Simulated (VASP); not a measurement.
# LaRh3C in VASP: further runs

LaRh3C is run at these levels: LDA; tasks: single point.

All numbers are computed with VASP 6.6.1; they aren't measurements. Logs are shortened: lines on timing, memory, paths and dates and some standing lists are left out, and cuts for length are marked.

### Step 1. The cell of the first run

It takes space group Pm-3m (No. 221, cubic). The conventional cell has a = 4.267 Å, b = 4.267 Å, c = 4.267 Å, α = 90.00°, β = 90.00°, γ = 90.00°. Within 4.0 Å of La (site symmetry m-3m) lie 12 Rh at 3.02 Å and 8 C at 3.70 Å. Within 2.8 Å of Rh (site symmetry 4/mmm) lie 2 C at 2.13 Å. C (site symmetry m-3m) has 6 Rh at 2.13 Å within 2.8 Å.

### Step 2. Single point, LDA

INCAR reads:

```
SYSTEM = LaRh3C
ALGO     = Normal         ! electronic algorithm
EDIFF    = 1E-6           ! SCF threshold, eV
ENCUT    = 600            ! plane-wave cutoff, eV
GGA_COMPAT= .FALSE.      
ISIF     = 2              ! what is computed and relaxed
ISMEAR   = 1              ! smearing method
LASPH    = .TRUE.         ! aspherical terms in the spheres
LCHARG   = .TRUE.         ! write CHGCAR
LELF     = .TRUE.         ! ELF
LMAXMIX  = 6              ! l up to which the mixer works
LREAL    = .FALSE.        ! projectors in reciprocal space
LVHAR    = .TRUE.       
LWAVE    = .FALSE.        ! write WAVECAR
NBANDS   = 38             ! bands
NELM     = 200            ! most SCF steps
PREC     = Accurate       ! precision mode
SIGMA    = 0.1            ! smearing width, eV
```

KPOINTS reads:

```
k-points
0
G
  6 6 6
  0 0 0
```

POSCAR reads:

```
LaRh3C
1.0
    4.2669450000      0.0000000000      0.0000000000
    0.0000000000      4.2669450000      0.0000000000
    0.0000000000      0.0000000000      4.2669450000
La Rh C
1 3 1
Direct
    0.5000000000      0.5000000000      0.5000000000
    0.5000000000      0.0000000000      0.0000000000
    0.0000000000      0.5000000000      0.0000000000
    0.0000000000      0.0000000000      0.5000000000
    0.0000000000      0.0000000000      0.0000000000
```

Potentials or basis: VASP PAW LDA potentials, release 64 (La, Rh_pv, C).

On the command line:

```bash
cat potpaw_LDA.64/La/POTCAR potpaw_LDA.64/Rh_pv/POTCAR potpaw_LDA.64/C/POTCAR > POTCAR
mpirun -np 1 vasp_std > vasp.out
```

OUTCAR:

```text
SYSTEM = LaRh3C
   EDIFF = 1E-6
   ENCUT = 600
   ISIF = 2
   ISMEAR = 1
   LASPH = .TRUE.
   LREAL = .FALSE.
   NELM = 200
   PREC = Accurate

 ion  position               nearest neighbor table
   1  0.500  0.500  0.500-   2 3.02   3 3.02   4 3.02   2 3.02   3 3.02   2 3.02   4 3.02   2 3.02
                             3 3.02   4 3.02   3 3.02   4 3.02
   2  0.500  0.000  0.000-   5 2.13   5 2.13   4 3.02   1 3.02   1 3.02   4 3.02   1 3.02   3 3.02
                             1 3.02   3 3.02   4 3.02   3 3.02   4 3.02   3 3.02
   3  0.000  0.500  0.000-   5 2.13   5 2.13   4 3.02   1 3.02   1 3.02   4 3.02   2 3.02   4 3.02
                             2 3.02   4 3.02   1 3.02   2 3.02   1 3.02   2 3.02
   4  0.000  0.000  0.500-   5 2.13   5 2.13   3 3.02   1 3.02   2 3.02   3 3.02   2 3.02   1 3.02
                             3 3.02   3 3.02   1 3.02   2 3.02   2 3.02   1 3.02
   5  0.000  0.000  0.000-   2 2.13   3 2.13   4 2.13   4 2.13   3 2.13   2 2.13

  LATTYP: Found a simple cubic cell.
 ALAT       =     4.2669450000

  Lattice vectors:

 A1 = (   4.2669450000,   0.0000000000,   0.0000000000)
 A2 = (   0.0000000000,   4.2669450000,   0.0000000000)
 A3 = (   0.0000000000,   0.0000000000,   4.2669450000)

Analysis of symmetry for initial positions (statically):
=====================================================================
 Subroutine PRICEL returns:
 Original cell was already a primitive cell.

 Routine SETGRP: Setting up the symmetry group for a
 simple cubic supercell.

 Subroutine GETGRP returns: Found 48 space group operations
 (whereof 48 operations were pure point group operations)
 out of a pool of 48 trial point group operations.

The static configuration has the point symmetry O_h .

Analysis of symmetry for dynamics (positions and initial velocities):
=====================================================================
 Subroutine PRICEL returns:
 Original cell was already a primitive cell.

 Routine SETGRP: Setting up the symmetry group for a
 simple cubic supercell.

 Subroutine GETGRP returns: Found 48 space group operations
 (whereof 48 operations were pure point group operations)
 out of a pool of 48 trial point group operations.

The dynamic configuration has the point symmetry O_h .

 Subroutine INISYM returns: Found 48 space group operations
 (whereof 48 operations are pure point group operations),
 and found     1 'primitive' translations

----------------------------------------------------------------------------------------

                                     Primitive cell

  volume of cell :      77.6875

  direct lattice vectors                    reciprocal lattice vectors
     4.266945000  0.000000000  0.000000000     0.234359712  0.000000000  0.000000000
     0.000000000  4.266945000  0.000000000     0.000000000  0.234359712  0.000000000
     0.000000000  0.000000000  4.266945000     0.000000000  0.000000000  0.234359712

  length of vectors
     4.266945000  4.266945000  4.266945000     0.234359712  0.234359712  0.234359712

  position of ions in fractional coordinates (direct lattice)
     0.500000000  0.500000000  0.500000000
     0.500000000  0.000000000  0.000000000
     0.000000000  0.500000000  0.000000000
     0.000000000  0.000000000  0.500000000
     0.000000000  0.000000000  0.000000000

  ion indices of the primitive-cell ions
   primitive index   ion index
                 1           1
                 2           2
                 3           3
                 4           4
                 5           5

----------------------------------------------------------------------------------------

 KPOINTS: k-points

Automatic generation of k-mesh.
 Grid dimensions read from file:
 generate k-points for:    6    6    6

 Generating k-lattice:

  Cartesian coordinates                     Fractional coordinates (reciprocal lattice)
     0.039059952  0.000000000  0.000000000     0.166666667  0.000000000  0.000000000
     0.000000000  0.039059952  0.000000000     0.000000000  0.166666667  0.000000000
     0.000000000  0.000000000  0.039059952     0.000000000  0.000000000  0.166666667

  Length of vectors
     0.039059952  0.039059952  0.039059952

  Shift w.r.t. Gamma in fractional coordinates (k-lattice)
     0.000000000  0.000000000  0.000000000

 Subroutine IBZKPT returns following result:
 ===========================================

 Found     20 irreducible k-points:

 Following reciprocal coordinates:
            Coordinates               Weight
  0.000000  0.000000  0.000000      1.000000
  0.166667  0.000000  0.000000      6.000000
  0.333333  0.000000  0.000000      6.000000
  0.500000  0.000000  0.000000      3.000000
  0.166667  0.166667  0.000000     12.000000
  0.333333  0.166667  0.000000     24.000000
[... 12 lines left out ...]
  0.500000  0.500000  0.333333      6.000000
  0.500000  0.500000  0.500000      1.000000
   k-points           NKPTS =     20   k-points in BZ     NKDIM =     20   number of bands    NBANDS=     38
   number of dos      NEDOS =    301   number of ions     NIONS =      5
   total plane-waves  NPLWV =  46656
   dimension x,y,z NGX =    36 NGY =   36 NGZ =   36
   dimension x,y,z NGXF=    72 NGYF=   72 NGZF=   72
   ions per type =               1   3   1
   NGX,Y,Z   is equivalent  to a cutoff of  14.03, 14.03, 14.03 a.u.
   NGXF,Y,Z  is equivalent  to a cutoff of  28.05, 28.05, 28.05 a.u.
 SYSTEM =  LaRh3C
   PREC   = accura    normal or accurate (medium, high low for compatibility)
   ISTART =      0    job   : 0-new  1-cont  2-samecut
   ICHARG =      2    charge: 1-file 2-atom 10-const
   ISPIN  =      1    spin polarized calculation?
   LNONCOLLINEAR =      F non collinear calculations
   LSORBIT =      F    spin-orbit coupling
   LASPH  =      T    aspherical Exc in radial PAW
   ENCUT  =  600.0 eV  44.10 Ry    6.64 a.u.   8.52  8.52  8.52*2*pi/ulx,y,z
   NELM   =    200;   NELMIN=  2; NELMDL= -5     # of ELM steps
   EDIFF  = 0.1E-05   stopping-criterion for ELM
   LREAL  =      F    real-space projection
   EDIFFG = 0.1E-04   stopping-criterion for IOM
   NSW    =      0    number of steps for IOM
   IBRION =     -1    ionic relax: 0-MD 1-quasi-New 2-CG
   NFREE  =      0    steps in history (QN), initial steepest desc. (CG)
   ISIF   =      2    stress and relaxation
   ISYM   =      2    0-nonsym 1-usesym 2-fastsym
   POTIM  = 0.5000    time-step for ionic-motion
   TEBEG  =    0.0;   TEEND  =   0.0 temperature during run
   PSTRESS=    0.0 pullay stress
   NELECT =      60.0000    total number of electrons
   NUPDOWN=      -1.0000    fix difference up-down
   EMIN   =  10.00;   EMAX   =-10.00  energy-range for DOS
   EFERMI =   0.00;   METHOD = LEGACY
   ISMEAR =     1;   SIGMA  =   0.10  broadening in eV -4-tet -1-fermi 0-gaus
   EFERMI_NEDOS =   21; number of points for ismear=-14 and -15
   IALGO  =     38    algorithm
   IMIX   =      4    mixing-type and parameters
     AMIX     =   0.40;   BMIX     =  1.00
     AMIX_MAG =   1.60;   BMIX_MAG =  1.00
  volume/ion in A,a.u.               =      15.54       104.85
  Fermi-wavevector in a.u.,A,eV,Ry     =   1.502017  2.838401 30.695496  2.256055
  Thomas-Fermi vector in A             =   2.613312
   LORBIT       =      0    0 simple, 1 ext, 2 COOP (PROOUT), +10 PAW based schemes
   GGA     = CA    functional components
   LHFCALC =     F    Hartree Fock is set to
   AEXX    =    0.0000 exact exchange contribution
   IVDW    =     0    specifies the selected vdW correction
   LEPSILON=     F    determine dielectric tensor
   LRPA    =     F    only Hartree local field effects (RPA)
 non-spin polarized calculation
 Methfessel and Paxton  Order N= 1 SIGMA  =   0.10
  energy-cutoff  :      600.00
  volume of cell :       77.69
 maximum number of plane-waves:      2624
 NGX is ok and might be reduce to    36

 number of electron      59.9999983 magnetization

 Free energy of the ion-electron system (eV)
  ---------------------------------------------------
  ext. energy  EPLUGINS =         0.00000000
  ---------------------------------------------------
  free energy    TOTEN  =       -43.51441932 eV

  energy without entropy =      -43.51369817  energy(sigma->0) =      -43.51417894

 E-fermi :  10.6667     XC(G=0): -12.8389

 val. band max:       10.4547993170   @ k =   0.5000   0.5000   0.1667
 cond. band min:      10.6912596635   @ k =   0.5000   0.3333   0.3333
 fundamental gap:      0.2364603465
 Fermi energy:        10.6666994389

 k-point     1 :       0.0000    0.0000    0.0000
  band No.  band energies     occupation
      1     -35.9640      2.00000
      2     -35.9640      2.00000
      3     -35.9640      2.00000
      4     -35.4380      2.00000
      5     -35.4380      2.00000
      6     -35.4380      2.00000
[... 30 lines left out ...]
     37      13.4782      0.00000
     38      13.4782      0.00000

 k-point     2 :       0.1667    0.0000    0.0000
  band No.  band energies     occupation
      1     -35.9625      2.00000
      2     -35.9625      2.00000
      3     -35.9613      2.00000
      4     -35.4420      2.00000
      5     -35.4380      2.00000
      6     -35.4380      2.00000
[... 30 lines left out ...]
     37      13.4894      0.00000
     38      13.5045      0.00000

 k-point     3 :       0.3333    0.0000    0.0000
  band No.  band energies     occupation
      1     -35.9593      2.00000
      2     -35.9593      2.00000
      3     -35.9556      2.00000
      4     -35.4500      2.00000
      5     -35.4384      2.00000
      6     -35.4384      2.00000
[... 30 lines left out ...]
     37      13.5044      0.00000
[... 617 lines left out ...]
 k-point    19 :       0.5000    0.5000    0.3333
  band No.  band energies     occupation
      1     -36.0911      2.00000
      2     -35.8888      2.00000
      3     -35.8753      2.00000
      4     -35.5082      2.00000
      5     -35.4987      2.00000
      6     -35.4987      2.00000
[... 30 lines left out ...]
     37      13.4968      0.00000
     38      13.5000      0.00000

 k-point    20 :       0.5000    0.5000    0.5000
  band No.  band energies     occupation
      1     -36.1045      2.00000
      2     -35.8752      2.00000
      3     -35.8752      2.00000
      4     -35.5079      2.00000
      5     -35.5079      2.00000
      6     -35.5079      2.00000
[... 30 lines left out ...]
     37      13.4894      0.00000
     38      13.4894      0.00000

------------------------ aborting loop because EDIFF is reached ----------------------------------------

  FORCE on cell =-STRESS in cart. coord.  units (eV):
  Direction    XX          YY          ZZ          XY          YZ          ZX
  --------------------------------------------------------------------------------------
  -------------------------------------------------------------------------------------
  Total       -6.2350294     -6.2350294     -6.2350294     -0.0000000      0.0000000     -0.0000000
  in kB     -128.5872639   -128.5872639   -128.5872639     -0.0000000      0.0000000     -0.0000000
  external PRESSURE =    -128.5872639 kB  Pullay stress =       0.0000000 kB

 VOLUME and BASIS-vectors are now :
 -----------------------------------------------------------------------------
  energy-cutoff  :      600.00
  volume of cell :       77.69
      direct lattice vectors                 reciprocal lattice vectors
     4.266945000  0.000000000  0.000000000     0.234359712  0.000000000  0.000000000
     0.000000000  4.266945000  0.000000000     0.000000000  0.234359712  0.000000000
     0.000000000  0.000000000  4.266945000     0.000000000  0.000000000  0.234359712

 POSITION                                       TOTAL-FORCE (eV/Angst)
 -----------------------------------------------------------------------------------
      2.13347      2.13347      2.13347         0.000000      0.000000      0.000000
      2.13347      0.00000      0.00000         0.000000      0.000000      0.000000
      0.00000      2.13347      0.00000         0.000000      0.000000      0.000000
      0.00000      0.00000      2.13347         0.000000      0.000000      0.000000
      0.00000      0.00000      0.00000         0.000000      0.000000      0.000000
 -----------------------------------------------------------------------------------
    total drift:                                0.000000      0.000000     -0.000000

  FREE ENERGIE OF THE ION-ELECTRON SYSTEM (eV)
  ---------------------------------------------------
  free  energy   TOTEN  =       -43.5144193153 eV

  energy  without entropy=      -43.5136981747  energy(sigma->0) =      -43.51417894
```

Wall time 91 s (1 thread of Intel Xeon (Emerald Rapids), shared host); peak memory 0.23 GiB.

Results:

```
Free energy            : -43.5144 eV
Pressure               : -12.9 GPa
Band gap on the k mesh : zero (bands 30 and 31 overlap by 1.52 eV)
```

Caveat: the cell stands under tension; spin-orbit coupling is left out, which moves the levels of the heavy elements.

### Step 3. Single point, LDA

This run uses another cell than the first one, of 14.57 Å³/atom.

INCAR reads:

```
ALGO     = Normal         # electronic algorithm
EDIFF    = 1E-6           # SCF threshold, eV
ENCUT    = 600            # plane-wave cutoff, eV
GGA_COMPAT= False        
ISIF     = 2              # what is computed and relaxed
ISMEAR   = 1              # smearing method
LASPH    = True           # aspherical terms in the spheres
LCHARG   = False          # write CHGCAR
LMAXMIX  = 6              # l up to which the mixer works
LREAL    = False          # projectors in reciprocal space
LWAVE    = False          # write WAVECAR
NBANDS   = 38             # bands
NELM     = 200            # most SCF steps
PREC     = Accurate       # precision mode
SIGMA    = 0.1            # smearing width, eV
```

KPOINTS reads:

```
k-points
0
Gamma
  6 6 6
```

POSCAR, as its differences from that of step 2:

```diff
@@ -3,4 +3,4 @@
     4.2669450000      0.0000000000      0.0000000000
-    0.0000000000      4.2669450000      0.0000000000
-    0.0000000000      0.0000000000      4.2669450000
+    0.0000000000      4.1315051495      0.0000000000
+    0.0000000000      0.0000000000      4.1315051495
 La Rh C
```

Potentials or basis: VASP PAW LDA potentials, release 64 (La, Rh_pv, C).

On the command line:

```bash
cat potpaw_LDA.64/La/POTCAR potpaw_LDA.64/Rh_pv/POTCAR potpaw_LDA.64/C/POTCAR > POTCAR
mpirun -np 1 vasp_std > vasp.out
```

Wall time 2.8 min (1 thread of Intel Xeon (Emerald Rapids), shared host); peak memory 0.27 GiB.

It converged, with:

```yaml
Free_energy: -43.7147 eV
Pressure: -1.0 GPa
Band_gap_on_the_k_mesh: zero (bands 30 and 31 overlap by 1.56 eV)
```

Stress tensor (GPa, compression positive):
```
-3.48  0.00  0.00
 0.00  0.28  0.00
 0.00  0.00  0.28
```

Levels at points of the mesh, in eV from the Fermi level:
| k point | band 27 | band 28 | band 29 | band 30 | band 31 | band 32 | band 33 | band 34 |
| --- | --- | --- | --- | --- | --- | --- | --- | --- |
| (0.00, 0.00, 0.00) | -2.03 | -1.94 | -0.43 | -0.43 | -0.39 | -0.32 | 2.63 | 2.67 |
| (0.50, 0.00, 0.00) | -1.82 | -1.80 | -1.45 | -0.32 | 0.00 | 0.00 | 2.41 | 2.41 |
| (0.00, 0.50, 0.00) | -1.82 | -1.57 | -1.47 | -0.43 | 0.25 | 0.29 | 2.13 | 2.20 |
| (0.50, 0.50, 0.00) | -2.15 | -1.88 | -1.85 | -1.18 | 0.79 | 0.85 | 1.21 | 2.32 |
| (0.00, 0.50, 0.50) | -2.08 | -1.82 | -1.78 | -1.17 | 1.02 | 1.02 | 1.42 | 1.81 |
| (0.50, 0.50, 0.50) | -0.63 | -0.52 | -0.52 | 1.17 | 1.31 | 1.31 | 2.05 | 2.22 |

Caveat: spin-orbit coupling is left out, which moves the levels of the heavy elements.

### Step 4. Single point, LDA

This run uses another cell than the first one, of 14.57 Å³/atom.

INCAR reads:

```
ALGO = Normal ; EDIFF = 1E-6
ENCUT = 600 ; GGA_COMPAT = False
ISIF = 2 ; ISMEAR = 1
LASPH = True ; LCHARG = True
LELF = True ; LMAXMIX = 6
LREAL = False ; LVHAR = True
LWAVE = False ; NBANDS = 38
NELM = 200 ; PREC = Accurate
SIGMA = 0.1
```

KPOINTS is that of step 3.

POSCAR, as its differences from that of step 3:

```diff
@@ -3,4 +3,4 @@
     4.2669450000      0.0000000000      0.0000000000
-    0.0000000000      4.1315051495      0.0000000000
-    0.0000000000      0.0000000000      4.1315051495
+    0.0000000000      4.1315051397      0.0000000000
+    0.0000000000      0.0000000000      4.1315051397
 La Rh C
```

On the command line:

```bash
cat potpaw_LDA.64/La/POTCAR potpaw_LDA.64/Rh_pv/POTCAR potpaw_LDA.64/C/POTCAR > POTCAR
mpirun -np 1 vasp_std > vasp.out
```

Run time: 3.4 min. Hardware: 1 thread of Intel Xeon (Emerald Rapids), shared host; peak memory 0.27 GiB.

It converged, with:

```yaml
Free_energy: -43.7147 eV
Pressure: -1.0 GPa
Band_gap_on_the_k_mesh: zero (bands 30 and 31 overlap by 1.56 eV)
```

Stress tensor (GPa, compression positive):
```
-3.48  0.00  0.00
 0.00  0.28  0.00
 0.00  0.00  0.28
```

Levels at points of the mesh, in eV from the Fermi level:
| k point | band 26 | band 27 | band 28 | band 29 | band 30 | band 31 | band 32 | band 33 | band 34 | band 35 |
| --- | --- | --- | --- | --- | --- | --- | --- | --- | --- | --- |
| (0.00, 0.00, 0.00) | -2.53 | -2.03 | -1.94 | -0.43 | -0.43 | -0.39 | -0.32 | 2.63 | 2.67 | 2.67 |
| (0.50, 0.00, 0.00) | -1.82 | -1.82 | -1.80 | -1.45 | -0.32 | 0.00 | 0.00 | 2.41 | 2.41 | 2.78 |
| (0.00, 0.50, 0.00) | -1.82 | -1.82 | -1.57 | -1.47 | -0.43 | 0.25 | 0.29 | 2.13 | 2.20 | 2.66 |
| (0.50, 0.50, 0.00) | -2.16 | -2.15 | -1.88 | -1.85 | -1.18 | 0.79 | 0.85 | 1.21 | 2.32 | 2.64 |
| (0.00, 0.50, 0.50) | -2.25 | -2.08 | -1.82 | -1.78 | -1.17 | 1.02 | 1.02 | 1.42 | 1.81 | 2.69 |
| (0.50, 0.50, 0.50) | -1.95 | -0.63 | -0.52 | -0.52 | 1.17 | 1.31 | 1.31 | 2.05 | 2.22 | 2.22 |

Caveat: spin-orbit coupling is left out, which moves the levels of the heavy elements.

The gap in the log of VASP goes by the Fermi energy; the results here count the filled bands.